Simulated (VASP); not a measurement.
# PbSe (R-3m) in VASP: notebook

Aim: see how the results for PbSe move with the level of theory and the settings. Levels: PBE, r2SCAN. Tasks: single point.

Everything below comes from runs of VASP 6.6.1. Logs are shortened: lines on timing, memory, paths and dates and some standing lists are left out, and cuts for length are marked.

### 1 The cell of the first run

The structure is trigonal, space group R-3m (No. 166). The conventional cell has a = 4.193 Å, b = 4.193 Å, c = 11.147 Å, α = 90.00°, β = 90.00°, γ = 120.00°. Within 4.0 Å of Pb (site symmetry -3m) lie 6 Se at 3.05 Å. Within 4.0 Å of Se (site symmetry -3m) lie 6 Pb at 3.05 Å.

### 2 Single point, PBE (epitaxial 111 strain -4.0%)

Input file INCAR:

```
ALGO     = Normal         # electronic algorithm
EDIFF    = 1E-6           # SCF threshold, eV
ENCUT    = 520            # plane-wave cutoff, eV
GGA      = PE             # functional
ISIF     = 2              # what is computed and relaxed
ISMEAR   = -1             # smearing method
LASPH    = True           # aspherical terms in the spheres
LCHARG   = True           # write CHGCAR
LELF     = True           # ELF
LREAL    = False          # projectors in reciprocal space
LVHAR    = True         
LWAVE    = False          # write WAVECAR
NBANDS   = 17             # bands
NELM     = 80             # most SCF steps
PREC     = Accurate       # precision mode
SIGMA    = 0.02           # smearing width, eV
```

Input file KPOINTS:

```
k-points
0
Gamma
  8 8 8
```

Input file POSCAR:

```
PbSe
1.0
    0.1685060226      3.1336601533      3.1336601533
    3.1336601533      0.1685060226      3.1336601533
    3.1336601533      3.1336601533      0.1685060226
Pb Se
1 1
Direct
    0.0000000000      0.0000000000      0.0000000000
    0.5000000000      0.5000000000      0.5000000000
```

Potentials or basis: VASP PAW PBE potentials, release 64 (Pb_d, Se).

Launch:

```
$ cat potpaw_PBE.64/Pb_d/POTCAR potpaw_PBE.64/Se/POTCAR > POTCAR
$ mpirun -np 1 vasp_std > vasp.out
```

OUTCAR:

```text
EDIFF = 1E-6
   ENCUT = 520
   GGA = PE
   ISIF = 2
   ISMEAR = -1
   LASPH = True
   LREAL = False
   NELM = 80
   PREC = Accurate

 ion  position               nearest neighbor table
   1  0.000  0.000  0.000-   2 3.05   2 3.05   2 3.05   2 3.05   2 3.05   2 3.05
   2  0.500  0.500  0.500-   1 3.05   1 3.05   1 3.05   1 3.05   1 3.05   1 3.05

  LATTYP: Found a trigonal (rhomboedric) cell.
 ALAT       =     4.4348670997
 COS(alpha) =     0.5529734406

  Lattice vectors:

 A1 = (   0.1685060226,   3.1336601533,   3.1336601533)
 A2 = (   3.1336601533,   0.1685060226,   3.1336601533)
 A3 = (   3.1336601533,   3.1336601533,   0.1685060226)

Analysis of symmetry for initial positions (statically):
=====================================================================
 Subroutine PRICEL returns:
 Original cell was already a primitive cell.

 Routine SETGRP: Setting up the symmetry group for a
 trigonal (rhombohedral) supercell.

 Subroutine GETGRP returns: Found 12 space group operations
 (whereof 12 operations were pure point group operations)
 out of a pool of 12 trial point group operations.

The static configuration has the point symmetry D_3d.

Analysis of symmetry for dynamics (positions and initial velocities):
=====================================================================
 Subroutine PRICEL returns:
 Original cell was already a primitive cell.

 Routine SETGRP: Setting up the symmetry group for a
 trigonal (rhombohedral) supercell.

 Subroutine GETGRP returns: Found 12 space group operations
 (whereof 12 operations were pure point group operations)
 out of a pool of 12 trial point group operations.

The dynamic configuration has the point symmetry D_3d.

 Subroutine INISYM returns: Found 12 space group operations
 (whereof 12 operations are pure point group operations),
 and found     1 'primitive' translations

----------------------------------------------------------------------------------------

                                     Primitive cell

  volume of cell :      56.5847

  direct lattice vectors                    reciprocal lattice vectors
     0.168506023  3.133660153  3.133660153    -0.173040330  0.164210267  0.164210267
     3.133660153  0.168506023  3.133660153     0.164210267 -0.173040330  0.164210267
     3.133660153  3.133660153  0.168506023     0.164210267  0.164210267 -0.173040330

  length of vectors
     4.434867100  4.434867100  4.434867100     0.289608320  0.289608320  0.289608320

  position of ions in fractional coordinates (direct lattice)
     0.000000000  0.000000000  0.000000000
     0.500000000  0.500000000  0.500000000

  ion indices of the primitive-cell ions
   primitive index   ion index
                 1           1
                 2           2

----------------------------------------------------------------------------------------

 KPOINTS: k-points

Automatic generation of k-mesh.
 Grid dimensions read from file:
 generate k-points for:    8    8    8

 Generating k-lattice:

  Cartesian coordinates                     Fractional coordinates (reciprocal lattice)
    -0.021630041  0.020526283  0.020526283     0.125000000  0.000000000  0.000000000
     0.020526283 -0.021630041  0.020526283     0.000000000  0.125000000  0.000000000
     0.020526283  0.020526283 -0.021630041     0.000000000  0.000000000  0.125000000

  Length of vectors
     0.036201040  0.036201040  0.036201040

  Shift w.r.t. Gamma in fractional coordinates (k-lattice)
     0.000000000  0.000000000  0.000000000

 Subroutine IBZKPT returns following result:
 ===========================================

 Found     65 irreducible k-points:

 Following reciprocal coordinates:
            Coordinates               Weight
  0.000000  0.000000  0.000000      1.000000
  0.125000  0.000000  0.000000      6.000000
  0.250000  0.000000  0.000000      6.000000
  0.375000  0.000000 -0.000000      6.000000
  0.500000  0.000000  0.000000      3.000000
  0.125000  0.125000  0.000000      6.000000
[... 16 lines left out ...]
  0.250000  0.125000  0.125000      6.000000
  0.375000  0.125000  0.125000      6.000000
 [... further k-points ...]
   k-points           NKPTS =     65   k-points in BZ     NKDIM =     65   number of bands    NBANDS=     17
   number of dos      NEDOS =    301   number of ions     NIONS =      2
   total plane-waves  NPLWV =  46656
   dimension x,y,z NGX =    36 NGY =   36 NGZ =   36
   dimension x,y,z NGXF=    72 NGYF=   72 NGZF=   72
   ions per type =               1   1
   NGX,Y,Z   is equivalent  to a cutoff of  13.50, 13.50, 13.50 a.u.
   NGXF,Y,Z  is equivalent  to a cutoff of  26.99, 26.99, 26.99 a.u.
 SYSTEM =  unknown system
   PREC   = accura    normal or accurate (medium, high low for compatibility)
   ISTART =      0    job   : 0-new  1-cont  2-samecut
   ICHARG =      2    charge: 1-file 2-atom 10-const
   ISPIN  =      1    spin polarized calculation?
   LNONCOLLINEAR =      F non collinear calculations
   LSORBIT =      F    spin-orbit coupling
   LASPH  =      T    aspherical Exc in radial PAW
   ENCUT  =  520.0 eV  38.22 Ry    6.18 a.u.   8.25  8.25  8.25*2*pi/ulx,y,z
   NELM   =     80;   NELMIN=  2; NELMDL= -5     # of ELM steps
   EDIFF  = 0.1E-05   stopping-criterion for ELM
   LREAL  =      F    real-space projection
[... 7 lines left out ...]
   TEBEG  =    0.0;   TEEND  =   0.0 temperature during run
   PSTRESS=    0.0 pullay stress
   NELECT =      20.0000    total number of electrons
   NUPDOWN=      -1.0000    fix difference up-down
   EMIN   =  10.00;   EMAX   =-10.00  energy-range for DOS
   EFERMI =   0.00;   METHOD = LEGACY
   ISMEAR =    -1;   SIGMA  =   0.02  broadening in eV -4-tet -1-fermi 0-gaus
   EFERMI_NEDOS =   21; number of points for ismear=-14 and -15
   IALGO  =     38    algorithm
   IMIX   =      4    mixing-type and parameters
     AMIX     =   0.40;   BMIX     =  1.00
     AMIX_MAG =   1.60;   BMIX_MAG =  1.00
  volume/ion in A,a.u.               =      28.29       190.93
  Fermi-wavevector in a.u.,A,eV,Ry     =   1.157493  2.187345 18.228964  1.339791
  Thomas-Fermi vector in A             =   2.294104
   LORBIT       =      0    0 simple, 1 ext, 2 COOP (PROOUT), +10 PAW based schemes
   GGA     = PE    functional components
   LHFCALC =     F    Hartree Fock is set to
   AEXX    =    0.0000 exact exchange contribution
   IVDW    =     0    specifies the selected vdW correction
   LEPSILON=     F    determine dielectric tensor
   LRPA    =     F    only Hartree local field effects (RPA)
 non-spin polarized calculation
  energy-cutoff  :      520.00
  volume of cell :       56.58
 maximum number of plane-waves:      1541
 NGX is ok and might be reduce to    36

 number of electron      20.0000002 magnetization

 Free energy of the ion-electron system (eV)
  ---------------------------------------------------
  ext. energy  EPLUGINS =         0.00000000
  ---------------------------------------------------
  free energy    TOTEN  =        -8.13766883 eV

  energy without entropy =       -8.13751566  energy(sigma->0) =       -8.13759224

 E-fermi :   5.2363     XC(G=0):  -9.5974

 val. band max:        5.1137612989   @ k =   0.5000   0.0000   0.0000
 cond. band min:       5.2500055487   @ k =   0.5000   0.0000   0.0000
 fundamental gap:      0.1362442498
 Fermi energy:         5.2363381509

 k-point     1 :       0.0000    0.0000    0.0000
  band No.  band energies     occupation
      1     -11.6574      2.00000
      2     -11.6574      2.00000
      3     -11.6382      2.00000
      4     -11.6257      2.00000
      5     -11.6257      2.00000
      6      -8.4592      2.00000
[... 9 lines left out ...]
     16      12.1003      0.00000
     17      13.4674      0.00000

 k-point     2 :       0.1250    0.0000    0.0000
  band No.  band energies     occupation
      1     -11.6594      2.00000
      2     -11.6511      2.00000
      3     -11.6345      2.00000
      4     -11.6287      2.00000
      5     -11.6269      2.00000
      6      -8.3338      2.00000
[... 9 lines left out ...]
     16      12.4865      0.00000
     17      14.6739      0.00000

 k-point     3 :       0.2500    0.0000    0.0000
  band No.  band energies     occupation
      1     -11.6663      2.00000
      2     -11.6416      2.00000
      3     -11.6358      2.00000
      4     -11.6302      2.00000
      5     -11.6178      2.00000
      6      -7.9889      2.00000
[... 9 lines left out ...]
     16      13.4571      0.00000
     17      16.6365      0.00000

 k-point     4 :       0.3750    0.0000   -0.0000
  band No.  band energies     occupation
      1     -11.6753      2.00000
      2     -11.6476      2.00000
      3     -11.6392      2.00000
      4     -11.6161      2.00000
      5     -11.6047      2.00000
      6      -7.5524      2.00000
[... 9 lines left out ...]
     16      14.8970      0.00000
     17      16.5775      0.00000

 k-point     5 :       0.5000    0.0000    0.0000
  band No.  band energies     occupation
      1     -11.6794      2.00000
      2     -11.6508      2.00000
      3     -11.6405      2.00000
      4     -11.6094      2.00000
      5     -11.5992      2.00000
      6      -7.3253      2.00000
[... 9 lines left out ...]
     16      16.1661      0.00000
     17      16.3496      0.00000

 k-point     6 :       0.1250    0.1250    0.0000
  band No.  band energies     occupation
      1     -11.6621      2.00000
      2     -11.6507      2.00000
      3     -11.6363      2.00000
      4     -11.6294      2.00000
      5     -11.6231      2.00000
      6      -8.2951      2.00000
[... 9 lines left out ...]
     16      13.0852      0.00000
     17      14.1500      0.00000

 k-point     7 :       0.2500    0.1250    0.0000
  band No.  band energies     occupation
      1     -11.6683      2.00000
      2     -11.6459      2.00000
      3     -11.6417      2.00000
      4     -11.6256      2.00000
      5     -11.6171      2.00000
      6      -8.0226      2.00000
[... 9 lines left out ...]
     16      13.7382      0.00000
     17      15.2983      0.00000

 k-point     8 :       0.3750    0.1250    0.0000
  band No.  band energies     occupation
      1     -11.6755      2.00000
      2     -11.6518      2.00000
      3     -11.6385      2.00000
      4     -11.6228      2.00000
      5     -11.6048      2.00000
      6      -7.6069      2.00000
[... 9 lines left out ...]
     16      15.0003      0.00000
     17      16.4198      0.00000
[... 203 lines left out ...]
      1     -11.7554      2.00000
      2     -11.6576      2.00000
      3     -11.6247      2.00000
      4     -11.6048      2.00000
      5     -11.5907      2.00000
      6      -7.0305      2.00000
[... 9 lines left out ...]
     16      16.7176      0.00000
     17      16.9744      0.00000

 k-point    20 :      -0.3750    0.3750    0.0000
  band No.  band energies     occupation
      1     -11.7351      2.00000
      2     -11.6443      2.00000
      3     -11.6370      2.00000
      4     -11.6135      2.00000
      5     -11.5938      2.00000
      6      -6.9657      2.00000
[... 9 lines left out ...]
     16      15.3940      0.00000
     17      17.7076      0.00000

 k-point    21 :       0.5000    0.5000    0.0000
  band No.  band energies     occupation
      1     -11.7730      2.00000
      2     -11.6637      2.00000
      3     -11.6179      2.00000
      4     -11.5993      2.00000
      5     -11.5875      2.00000
      6      -6.9710      2.00000
[... 9 lines left out ...]
     16      16.5202      0.00000
     17      18.1485      0.00000

 k-point    22 :       0.1250    0.1250    0.1250
  band No.  band energies     occupation
      1     -11.6591      2.00000
      2     -11.6591      2.00000
      3     -11.6368      2.00000
      4     -11.6236      2.00000
      5     -11.6236      2.00000
      6      -8.3491      2.00000
[... 9 lines left out ...]
     16      12.3898      0.00000
     17      14.2070      0.00000

 k-point    23 :       0.2500    0.1250    0.1250
  band No.  band energies     occupation
      1     -11.6622      2.00000
      2     -11.6552      2.00000
      3     -11.6347      2.00000
      4     -11.6280      2.00000
      5     -11.6190      2.00000
      6      -8.1564      2.00000
[... 9 lines left out ...]
     16      12.9668      0.00000
     17      14.4885      0.00000

 k-point    24 :       0.3750    0.1250    0.1250
  band No.  band energies     occupation
      1     -11.6721      2.00000
      2     -11.6479      2.00000
      3     -11.6346      2.00000
      4     -11.6271      2.00000
      5     -11.6122      2.00000
      6      -7.7730      2.00000
[... 9 lines left out ...]
     16      13.9338      0.00000
     17      16.0790      0.00000

 [... further k-points ...]

------------------------ aborting loop because EDIFF is reached ----------------------------------------

  FORCE on cell =-STRESS in cart. coord.  units (eV):
  Direction    XX          YY          ZZ          XY          YZ          ZX
  --------------------------------------------------------------------------------------
  -------------------------------------------------------------------------------------
  Total        1.0620580      1.0620580      1.0620580     -0.3487068     -0.3487068     -0.3487068
  in kB       30.0718360     30.0718360     30.0718360     -9.8735215     -9.8735215     -9.8735215
  external PRESSURE =      30.0718360 kB  Pullay stress =       0.0000000 kB

 VOLUME and BASIS-vectors are now :
 -----------------------------------------------------------------------------
  energy-cutoff  :      520.00
  volume of cell :       56.58
      direct lattice vectors                 reciprocal lattice vectors
     0.168506023  3.133660153  3.133660153    -0.173040330  0.164210267  0.164210267
     3.133660153  0.168506023  3.133660153     0.164210267 -0.173040330  0.164210267
     3.133660153  3.133660153  0.168506023     0.164210267  0.164210267 -0.173040330

 POSITION                                       TOTAL-FORCE (eV/Angst)
 -----------------------------------------------------------------------------------
      0.00000      0.00000      0.00000         0.000000     -0.000000     -0.000000
      3.21791      3.21791      3.21791        -0.000000      0.000000      0.000000
 -----------------------------------------------------------------------------------
    total drift:                               -0.000000      0.000000      0.000000

  FREE ENERGIE OF THE ION-ELECTRON SYSTEM (eV)
  ---------------------------------------------------
  free  energy   TOTEN  =        -8.1376688304 eV

  energy  without entropy=       -8.1375156559  energy(sigma->0) =       -8.13759224
```

It took 50 s on 1 thread of Intel Xeon Platinum 8488C (Sapphire Rapids), shared host; peak memory 0.23 GiB.

Results:

```yaml
Free_energy: -8.1377 eV
Pressure: 3.0 GPa
Band_gap_on_the_k_mesh: zero (bands 10 and 11 overlap by 0.33 eV)
```

Caveat: the cell differs from its parent crystal (epitaxial 111 strain -4.0%); the cell stands under pressure; semilocal functionals underestimate gaps, and a narrow one can read as zero; spin-orbit coupling is left out, which moves the levels of the heavy elements.

### 3 Single point, r2SCAN (epitaxial 111 strain -4.0%)

POSCAR is that of step 2.

Input file INCAR.step1:

```
  PREC = Accurate
  ENCUT = 520
  ISMEAR = -1
  SIGMA = 0.02
  LREAL = F
  LASPH = T
  NELM = 100
  NBANDS = 17
  GGA = PE
  ALGO = Normal
  EDIFF = 1E-4
  LWAVE = T
  LCHARG = F
```

Input file INCAR.step2:

```
  PREC = Accurate
  ENCUT = 520
  EDIFF = 1E-7
  ISMEAR = -1
  SIGMA = 0.02
  LREAL = F
  LASPH = T
  NELM = 100
  ALGO = Normal
  ISIF = 2
  LWAVE = F
  LCHARG = F
  METAGGA = R2SCAN
  LMIXTAU = T
  NBANDS = 17
  ISTART = 1
```

Input file KPOINTS:

```
regular mesh
0
Gamma
  8 8 8
```

Potentials or basis: VASP PAW PBE potentials, release 64 (Pb_d, Se).

Launch:

```
$ cat potpaw_PBE.64/Pb_d/POTCAR potpaw_PBE.64/Se/POTCAR > POTCAR
$ cp INCAR.step1 INCAR
$ mpirun -np 1 vasp_std > vasp.out
$ cp INCAR.step2 INCAR
$ mpirun -np 1 vasp_std > vasp.out
```

Wall time 3.1 min (1 thread of Intel Xeon Platinum 8488C (Sapphire Rapids), shared host); peak memory 0.25 GiB.

It converged, with:

```yaml
Free_energy: -71.8921 eV
Pressure: 2.1 GPa
Band_gap_on_the_k_mesh: zero (bands 10 and 11 overlap by 0.09 eV)
```

Stress tensor (GPa, compression positive):
```
 2.13 -1.06 -1.06
-1.06  2.13 -1.06
-1.06 -1.06  2.13
```

Levels at points of the mesh, in eV from the Fermi level:
| k point | band 7 | band 8 | band 9 | band 10 | band 11 | band 12 | band 13 | band 14 |
| --- | --- | --- | --- | --- | --- | --- | --- | --- |
| (0.00, 0.00, 0.00) | -6.66 | -2.82 | -2.10 | -2.10 | 4.78 | 4.78 | 4.93 | 6.06 |
| (0.50, 0.00, 0.00) | -9.32 | -2.13 | -1.85 | -0.39 | 0.01 | 1.45 | 1.65 | 8.80 |
| (0.50, 0.50, 0.00) | -7.85 | -5.52 | -3.99 | -3.45 | 3.75 | 5.49 | 5.64 | 6.50 |
| (0.50, 0.50, 0.50) | -9.69 | -1.68 | -1.68 | 0.11 | 0.74 | 2.07 | 2.07 | 8.72 |

Caveat: the cell differs from its parent crystal (epitaxial 111 strain -4.0%); semilocal functionals underestimate gaps, and a narrow one can read as zero; the PAW data sets were made with another functional, which shifts forces and pressure a little; spin-orbit coupling is left out, which moves the levels of the heavy elements.

(Continued in part 2 of 2.)

The gap in the log of VASP goes by the Fermi energy; the results here count the filled bands.